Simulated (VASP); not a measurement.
Input of a VASP 6.6.1 run:

INCAR

```
SYSTEM = Rh
PREC = Accurate ; ENCUT = 600
EDIFF = 1E-8 ; ISMEAR = -1
SIGMA = 0.15 ; LREAL = .FALSE.
LASPH = .TRUE. ; NELM = 80
ALGO = Fast ; ISIF = 3
LWAVE = .FALSE. ; LCHARG = .TRUE.
GGA = CA ; IBRION = 6
NFREE = 2 ; POTIM = 0.015
NSW = 1
```

KPOINTS

```
regular mesh
0
G
  26 26 26
  0 0 0
```

The input POSCAR:

```
Rh
1.0
    0.0000000000      1.8789288034      1.8789288034
    1.8789288034      0.0000000000      1.8789288034
    1.8789288034      1.8789288034      0.0000000000
Rh
1
Direct
    0.0000000000      0.0000000000      0.0000000000
```

Potentials or basis: VASP PAW LDA potentials, release 64 (Rh_pv).

The run is started by

```console
$ cat potpaw_LDA.64/Rh_pv/POTCAR > POTCAR
$ mpirun -np 1 vasp_std > vasp.out
```

(1) Predict the elastic constants C11, C12, C44.

(2) Predict the Voigt bulk modulus.

## Answers

(1) 491, 227, 216 GPa.

(2) 315 GPa.

Timing: the LDA elastic-constant run behind this took 2 h of wall time on one MPI rank of Intel Xeon 8259CL. The host was shared with other jobs, which can slow a run.
